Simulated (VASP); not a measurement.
# CoO (Pm-3m) in VASP: single point with r2SCAN+U

Aim: the single point of CoO with r2SCAN+U.

Everything below comes from runs of VASP 6.6.1. Logs are shortened: lines on timing, memory, paths and dates and some standing lists are left out, and cuts for length are marked.

## (1) The cell of the first run

Symmetry: Pm-3m, No. 221, cubic system. The conventional cell has a = 2.443 Å, b = 2.443 Å, c = 2.443 Å, α = 90.00°, β = 90.00°, γ = 90.00°. Co (site symmetry m-3m) has 8 O at 2.12 Å and 6 Co at 2.44 Å within 2.8 Å. O (site symmetry m-3m) has 8 Co at 2.12 Å and 6 O at 2.44 Å within 2.8 Å.

## (2) Single point, r2SCAN+U

The input, POSCAR:

```
CoO
1.0
    2.4428144089      0.0000000000      0.0000000000
    0.0000000000      2.4428144089      0.0000000000
    0.0000000000      0.0000000000      2.4428144089
Co O
1 1
Direct
    0.0000000000      0.0000000000      0.0000000000
    0.5000000000      0.5000000000      0.5000000000
```

The input, INCAR.step1:

```
ALGO = Normal ; EDIFF = 1E-5
ENCUT = 660 ; GGA = PE
GGA_COMPAT = F ; ISMEAR = 0
LASPH = T ; LCHARG = F
LDAU = T ; LDAUJ = 0 0
LDAUL = 2 -1 ; LDAUTYPE = 2
LDAUU = 3.32 0 ; LMAXMIX = 4
LREAL = F ; LWAVE = T
NBANDS = 18 ; NELM = 200
PREC = Accurate ; SIGMA = 0.02
```

The input, INCAR.step2:

```
ALGO = Normal ; EDIFF = 1E-6
ENCUT = 660 ; GGA_COMPAT = F
ISIF = 2 ; ISMEAR = 0
ISTART = 1 ; LASPH = T
LCHARG = F ; LDAU = T
LDAUJ = 0 0 ; LDAUL = 2 -1
LDAUPRINT = 1 ; LDAUTYPE = 2
LDAUU = 3.32 0 ; LMAXMIX = 4
LMIXTAU = T ; LREAL = F
LWAVE = F ; METAGGA = R2SCAN
NBANDS = 18 ; NELM = 200
PREC = Accurate ; SIGMA = 0.02
```

The input, KPOINTS:

```
k-points
0
Gamma
  10 10 10
```

Potentials or basis: VASP PAW PBE potentials, release 64 (Co_sv, O).

Started as:

```
$ cat potpaw_PBE.64/Co_sv/POTCAR potpaw_PBE.64/O/POTCAR > POTCAR
$ cp INCAR.step1 INCAR
$ mpirun -np 1 vasp_std > vasp.out
$ cp INCAR.step2 INCAR
$ mpirun -np 1 vasp_std > vasp.out
```

OUTCAR:

```text
EDIFF = 1E-6
   ENCUT = 660
   ISIF = 2
   ISMEAR = 0
   ISTART = 1
   LASPH = T
   LREAL = F
   METAGGA = R2SCAN
   NELM = 200
   PREC = Accurate

 ion  position               nearest neighbor table
   1  0.000  0.000  0.000-   2 2.12   2 2.12   2 2.12   2 2.12   2 2.12   2 2.12   2 2.12   2 2.12

   2  0.500  0.500  0.500-   1 2.12   1 2.12   1 2.12   1 2.12   1 2.12   1 2.12   1 2.12   1 2.12

  LATTYP: Found a simple cubic cell.
 ALAT       =     2.4428144089

  Lattice vectors:

 A1 = (   2.4428144089,   0.0000000000,   0.0000000000)
 A2 = (   0.0000000000,   2.4428144089,   0.0000000000)
 A3 = (   0.0000000000,   0.0000000000,   2.4428144089)

Analysis of symmetry for initial positions (statically):
=====================================================================
 Subroutine PRICEL returns:
 Original cell was already a primitive cell.

 Routine SETGRP: Setting up the symmetry group for a
 simple cubic supercell.

 Subroutine GETGRP returns: Found 48 space group operations
 (whereof 48 operations were pure point group operations)
 out of a pool of 48 trial point group operations.

The static configuration has the point symmetry O_h .

Analysis of symmetry for dynamics (positions and initial velocities):
=====================================================================
 Subroutine PRICEL returns:
 Original cell was already a primitive cell.

 Routine SETGRP: Setting up the symmetry group for a
 simple cubic supercell.

 Subroutine GETGRP returns: Found 48 space group operations
 (whereof 48 operations were pure point group operations)
 out of a pool of 48 trial point group operations.

The dynamic configuration has the point symmetry O_h .

 Subroutine INISYM returns: Found 48 space group operations
 (whereof 48 operations are pure point group operations),
 and found     1 'primitive' translations

----------------------------------------------------------------------------------------

                                     Primitive cell

  volume of cell :      14.5771

  direct lattice vectors                    reciprocal lattice vectors
     2.442814409  0.000000000  0.000000000     0.409363886  0.000000000  0.000000000
     0.000000000  2.442814409  0.000000000     0.000000000  0.409363886  0.000000000
     0.000000000  0.000000000  2.442814409     0.000000000  0.000000000  0.409363886

  length of vectors
     2.442814409  2.442814409  2.442814409     0.409363886  0.409363886  0.409363886

  position of ions in fractional coordinates (direct lattice)
     0.000000000  0.000000000  0.000000000
     0.500000000  0.500000000  0.500000000

  ion indices of the primitive-cell ions
   primitive index   ion index
                 1           1
                 2           2

----------------------------------------------------------------------------------------

 KPOINTS: k-points

Automatic generation of k-mesh.
 Grid dimensions read from file:
 generate k-points for:   10   10   10

 Generating k-lattice:

  Cartesian coordinates                     Fractional coordinates (reciprocal lattice)
     0.040936389  0.000000000  0.000000000     0.100000000  0.000000000  0.000000000
     0.000000000  0.040936389  0.000000000     0.000000000  0.100000000  0.000000000
     0.000000000  0.000000000  0.040936389     0.000000000  0.000000000  0.100000000

  Length of vectors
     0.040936389  0.040936389  0.040936389

  Shift w.r.t. Gamma in fractional coordinates (k-lattice)
     0.000000000  0.000000000  0.000000000

 Subroutine IBZKPT returns following result:
 ===========================================

 Found     56 irreducible k-points:

 Following reciprocal coordinates:
            Coordinates               Weight
  0.000000  0.000000  0.000000      1.000000
  0.100000  0.000000  0.000000      6.000000
  0.200000  0.000000  0.000000      6.000000
  0.300000  0.000000  0.000000      6.000000
  0.400000  0.000000  0.000000      6.000000
  0.500000  0.000000  0.000000      3.000000
[... 16 lines left out ...]
  0.200000  0.100000  0.100000     24.000000
  0.300000  0.100000  0.100000     24.000000
 [... further k-points ...]
   k-points           NKPTS =     56   k-points in BZ     NKDIM =     56   number of bands    NBANDS=     18
   number of dos      NEDOS =    301   number of ions     NIONS =      2
   total plane-waves  NPLWV =   8000
   dimension x,y,z NGX =    20 NGY =   20 NGZ =   20
   dimension x,y,z NGXF=    40 NGYF=   40 NGZF=   40
   ions per type =               1   1
   NGX,Y,Z   is equivalent  to a cutoff of  13.61, 13.61, 13.61 a.u.
   NGXF,Y,Z  is equivalent  to a cutoff of  27.22, 27.22, 27.22 a.u.
 SYSTEM =  unknown system
   PREC   = accura    normal or accurate (medium, high low for compatibility)
   ISTART =      1    job   : 0-new  1-cont  2-samecut
   ICHARG =      0    charge: 1-file 2-atom 10-const
   ISPIN  =      1    spin polarized calculation?
   LNONCOLLINEAR =      F non collinear calculations
   LSORBIT =      F    spin-orbit coupling
   LASPH  =      T    aspherical Exc in radial PAW
   ENCUT  =  660.0 eV  48.51 Ry    6.96 a.u.   5.12  5.12  5.12*2*pi/ulx,y,z
   NELM   =    200;   NELMIN=  2; NELMDL=  0     # of ELM steps
   EDIFF  = 0.1E-05   stopping-criterion for ELM
   LREAL  =      F    real-space projection
   EDIFFG = 0.1E-04   stopping-criterion for IOM
   NSW    =      0    number of steps for IOM
   IBRION =     -1    ionic relax: 0-MD 1-quasi-New 2-CG
   NFREE  =      0    steps in history (QN), initial steepest desc. (CG)
   ISIF   =      2    stress and relaxation
   ISYM   =      2    0-nonsym 1-usesym 2-fastsym
   POTIM  = 0.5000    time-step for ionic-motion
   TEBEG  =    0.0;   TEEND  =   0.0 temperature during run
   PSTRESS=    0.0 pullay stress
   NELECT =      23.0000    total number of electrons
   NUPDOWN=      -1.0000    fix difference up-down
   EMIN   =  10.00;   EMAX   =-10.00  energy-range for DOS
   EFERMI =   0.00;   METHOD = LEGACY
   ISMEAR =     0;   SIGMA  =   0.02  broadening in eV -4-tet -1-fermi 0-gaus
   EFERMI_NEDOS =   21; number of points for ismear=-14 and -15
   IALGO  =     38    algorithm
   IMIX   =      4    mixing-type and parameters
     AMIX     =   0.40;   BMIX     =  1.00
     AMIX_MAG =   1.60;   BMIX_MAG =  1.00
  volume/ion in A,a.u.               =       7.29        49.19
  Fermi-wavevector in a.u.,A,eV,Ry     =   1.905872  3.601575 49.421075  3.632347
  Thomas-Fermi vector in A             =   2.943749
   LORBIT       =      0    0 simple, 1 ext, 2 COOP (PROOUT), +10 PAW based schemes
 LDA+U is selected, type is set to LDAUTYPE =  2
   angular momentum for each species LDAUL =     2   -1
   U (eV)           for each species LDAUU =   3.3  0.0
   J (eV)           for each species LDAUJ =   0.0  0.0
   METAGGA = R2SCAN    functional components
   LHFCALC =     F    Hartree Fock is set to
   AEXX    =    0.0000 exact exchange contribution
   IVDW    =     0    specifies the selected vdW correction
   LEPSILON=     F    determine dielectric tensor
   LRPA    =     F    only Hartree local field effects (RPA)
 non-spin polarized calculation
 Gauss-broadening in eV      SIGMA  =   0.02
  energy-cutoff  :      660.00
  volume of cell :       14.58
 maximum number of plane-waves:       587
   NGX = 11   NGY = 11   NGZ = 11

atom =   1  type =  1  l = 2

 onsite density matrix

spin component  1

  0.5784 -0.0000 -0.0000  0.0000 -0.0000
 -0.0000  0.5784  0.0000  0.0000  0.0000
 -0.0000  0.0000  0.8880 -0.0000 -0.0000
  0.0000  0.0000 -0.0000  0.5784 -0.0000
 -0.0000  0.0000 -0.0000 -0.0000  0.8880

spin component  2

  0.5784 -0.0000 -0.0000  0.0000 -0.0000
 -0.0000  0.5784  0.0000  0.0000  0.0000
 -0.0000  0.0000  0.8880 -0.0000 -0.0000
  0.0000  0.0000 -0.0000  0.5784 -0.0000
 -0.0000  0.0000 -0.0000 -0.0000  0.8880

 occupancies and eigenvectors

  o =  0.5784  v =  1.0000  0.0000  0.0000  0.0000  0.0000  0.0000  0.0000  0.0000  0.0000  0.0000      0.0000  0.0000  0.0000  0.0000  0.0000  0.0000  0.0000  0.0000  0.0000  0.0000
  o =  0.5784  v =  0.0000  0.0000  0.0000  0.0000  0.0000  1.0000  0.0000  0.0000  0.0000  0.0000      0.0000  0.0000  0.0000  0.0000  0.0000  0.0000  0.0000  0.0000  0.0000  0.0000
  o =  0.5784  v =  0.0000  0.0888  0.0000 -0.9960  0.0000  0.0000  0.0000  0.0000  0.0000  0.0000      0.0000  0.0000  0.0000  0.0000  0.0000  0.0000  0.0000  0.0000  0.0000  0.0000
  o =  0.5784  v =  0.0000  0.0000  0.0000  0.0000  0.0000  0.0000  0.0888  0.0000 -0.9960  0.0000      0.0000  0.0000  0.0000  0.0000  0.0000  0.0000  0.0000  0.0000  0.0000  0.0000
  o =  0.5784  v =  0.0000  0.0000  0.0000  0.0000  0.0000  0.0000 -0.9960 -0.0000 -0.0888  0.0000      0.0000  0.0000  0.0000  0.0000  0.0000  0.0000  0.0000  0.0000  0.0000  0.0000
  o =  0.5784  v =  0.0000 -0.9960 -0.0000 -0.0888  0.0000  0.0000  0.0000  0.0000  0.0000  0.0000      0.0000  0.0000  0.0000  0.0000  0.0000  0.0000  0.0000  0.0000  0.0000  0.0000
  o =  0.8880  v =  0.0000  0.0000  0.0000  0.0000  0.0000  0.0000 -0.0000  0.9991  0.0000 -0.0417      0.0000  0.0000  0.0000  0.0000  0.0000  0.0000  0.0000  0.0000  0.0000  0.0000
  o =  0.8880  v =  0.0000 -0.0000  0.9991  0.0000 -0.0417  0.0000  0.0000  0.0000  0.0000  0.0000      0.0000  0.0000  0.0000  0.0000  0.0000  0.0000  0.0000  0.0000  0.0000  0.0000
  o =  0.8880  v =  0.0000  0.0000  0.0000  0.0000  0.0000  0.0000 -0.0000 -0.0417 -0.0000 -0.9991      0.0000  0.0000  0.0000  0.0000  0.0000  0.0000  0.0000  0.0000  0.0000  0.0000
  o =  0.8880  v =  0.0000 -0.0000 -0.0417 -0.0000 -0.9991  0.0000  0.0000  0.0000  0.0000  0.0000      0.0000  0.0000  0.0000  0.0000  0.0000  0.0000  0.0000  0.0000  0.0000  0.0000

 number of electron      23.0000039 magnetization

 Free energy of the ion-electron system (eV)
  ---------------------------------------------------
  ext. energy  EPLUGINS =         0.00000000
  ---------------------------------------------------
  free energy    TOTEN  =       -15.62566924 eV

  energy without entropy =      -15.62510624  energy(sigma->0) =      -15.62538774

 E-fermi :  12.8963     XC(G=0): -15.5002

 val. band max:       12.8949684932   @ k =   0.1000   0.0000   0.0000
 cond. band min:      12.9065843254   @ k =   0.4000   0.4000   0.2000
 fundamental gap:      0.0116158322
 Fermi energy:        12.8962987440

 k-point     1 :       0.0000    0.0000    0.0000
  band No.  band energies     occupation
      1     -85.1250      2.00000
      2     -46.9750      2.00000
      3     -46.9750      2.00000
      4     -46.9750      2.00000
      5     -10.8278      2.00000
      6       8.1949      2.00000
[... 10 lines left out ...]
     17      38.1055      0.00000
     18      38.1055      0.00000
[... 466 lines left out ...]
      2     -47.1216      2.00000
      3     -46.9816      2.00000
      4     -46.9799      2.00000
      5      -9.5834      2.00000
      6       4.1456      2.00000
[... 10 lines left out ...]
     17      34.3218      0.00000
     18      34.8525      0.00000

 [... further k-points ...]
[... 5 lines left out ...]
  --------------------------------------------------------------------------------------
  -------------------------------------------------------------------------------------
  Total        2.8354995      2.8354995      2.8354995     -0.0000000      0.0000000     -0.0000000
  in kB      311.6511502    311.6511502    311.6511502     -0.0000000      0.0000000     -0.0000000
  external PRESSURE =     311.6511502 kB  Pullay stress =       0.0000000 kB

 VOLUME and BASIS-vectors are now :
 -----------------------------------------------------------------------------
  energy-cutoff  :      660.00
  volume of cell :       14.58
      direct lattice vectors                 reciprocal lattice vectors
     2.442814409  0.000000000  0.000000000     0.409363886  0.000000000  0.000000000
     0.000000000  2.442814409  0.000000000     0.000000000  0.409363886  0.000000000
     0.000000000  0.000000000  2.442814409     0.000000000  0.000000000  0.409363886

 POSITION                                       TOTAL-FORCE (eV/Angst)
 -----------------------------------------------------------------------------------
      0.00000      0.00000      0.00000         0.000000      0.000000      0.000000
      1.22141      1.22141      1.22141         0.000000      0.000000      0.000000
 -----------------------------------------------------------------------------------
    total drift:                                0.000000      0.000000      0.000000

  FREE ENERGIE OF THE ION-ELECTRON SYSTEM (eV)
  ---------------------------------------------------
  free  energy   TOTEN  =       -15.6256692428 eV

  energy  without entropy=      -15.6251062410  energy(sigma->0) =      -15.62538774
```

Wall time 60 s (1 thread of Intel Xeon Platinum 8375C at 2.90GHz (Ice Lake), shared host); peak memory 0.14 GiB.

Results:

- Free energy: -15.6257 eV
- Pressure: 31.2 GPa
- Band gap on the k mesh: zero (an odd number of electrons rules out a gap without spin polarisation)

Eigenvalues of the final occupation matrices:
| site | spin | trace | eigenvalues |
| --- | --- | --- | --- |
| site 1 d | 1 | 3.51 | 0.58 0.58 0.58 0.89 0.89 |
| site 1 d | 2 | 3.51 | 0.58 0.58 0.58 0.89 0.89 |

Caveat: the cell stands under pressure; the PAW data sets were made with another functional, which shifts forces and pressure a little; an odd number of electrons without spin polarisation forces a metal; a magnetic or distorted state may lie lower; the run has no spin polarisation; U without spin polarisation on a metal has little footing.
